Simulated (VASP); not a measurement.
**BeS: single point with HSE06**

The system is BeS.

```
CELL_PARAMETERS angstrom
0.04464 2.43026 2.43026
2.43026 0.04464 2.43026
2.43026 2.43026 0.04464
ATOMIC_POSITIONS crystal
Be 0.00099 0.00099 0.00099
S 0.24901 0.24901 0.24901
```

This cell differs from its parent crystal: epitaxial 111 strain -2.0%.

```json
{
 "Program": "VASP 6.6.1",
 "Task": "single point",
 "Functional": "HSE06",
 "Potentials or basis": "VASP PAW PBE potentials, release 64 (Be, S)",
 "Cutoff": "520 eV",
 "k mesh": "6 × 6 × 6",
 "Occupations": "gaussian, width 0.01 eV",
 "Spin": "no spin polarisation"
}
```

| Quantity | Value |
| --- | --- |
| Pressure | 2.3 GPa |
| Band gap on the k mesh | 3.91 eV, indirect (least direct gap 6.39 eV) |

Forces in eV/Å, atoms in the order of the input:
```
Be  -0.001 -0.001 -0.001
S    0.001  0.001  0.001
```

Stress tensor (GPa, compression positive):
```
 2.31 -1.70 -1.70
-1.70  2.31 -1.70
-1.70 -1.70  2.31
```

Levels at points of the mesh, in eV from the valence-band top:
```
           k point  band 2  band 3  band 4  band 5  band 6  band 7
(0.00, 0.00, 0.00)   -0.24    0.00    0.00    6.39    6.91    6.91
(0.50, 0.00, 0.00)   -6.58   -1.33   -1.24    6.52    7.54    7.74
(0.50, 0.50, 0.00)   -5.75   -3.16   -2.91    3.91    5.87   14.54
(0.50, 0.50, 0.50)   -6.62   -1.07   -1.07    6.85    7.84    7.84
```

Wall time 12 min on 1 thread of Oxide Virtual Turin-like Processor, with other jobs on the host, peak memory 0.23 GiB.

Caveat: the cell differs from its parent crystal (epitaxial 111 strain -2.0%); the PAW data sets were made with another functional, which shifts forces and pressure a little. A k mesh can miss the band edges.
